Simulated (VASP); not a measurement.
Bi2IO4F:

```xyz
8
Lattice="3.7153 0.0000 0.0000 0.0000 3.7153 0.0000 0.0000 0.0000 9.1051" Properties=species:S:1:pos:R:3 pbc="T T T"
Bi    1.8577    1.8577    6.7505
Bi    1.8577    1.8577    2.3546
F     0.0000    0.0000    0.0000
I     0.0000    0.0000    4.5525
O     1.8577    0.0000    7.8121
O     0.0000    1.8577    7.8121
O     1.8577    0.0000    1.2929
O     0.0000    1.8577    1.2929
```

Base run:

```yaml
Program: VASP 6.6.1
Functional: PBE
Dispersion: D3(BJ)
Potentials_or_basis: VASP PAW PBE potentials, release 64 (Bi_d, F, I, O)
Cutoff: 600 eV
k_mesh: 5 × 5 × 2
Occupations: methfessel-paxton, width 0.1259 eV
Spin: no spin polarisation
```

Its results: band gap on the k mesh zero (bands 34 and 35 overlap by 0.12 eV); pressure 11.7 GPa; largest force 0.147 eV/Å.

**Question.** The run is repeated on the same cell with these changes: dispersion from D3(BJ) to none. What comes out?

**Answer.** Band gap on the k mesh zero (bands 34 and 35 overlap by 0.12 eV); pressure 14.1 GPa; largest force 0.146 eV/Å.

Dispersion adds attraction, which lowers the pressure at fixed volume and, as a term added to the energy, leaves the levels alone.

Caveats: spin-orbit coupling is left out, which moves the levels of the heavy elements; the stress differs along the axes, from 8 to 13 GPa (at least some runs); the stress differs along the axes, from 11 to 16 GPa (at least some runs).

Wall times with 8 atoms in the input: PBE+D3(BJ) single point, 2.3 min; PBE single point, 2.5 min. They ran on one MPI rank of Intel Xeon 8481C. Launch command: `mpirun -np 1 vasp_std > vasp.out`. Each time covers all that its run computed. The hosts were shared with other jobs, which can slow a run.
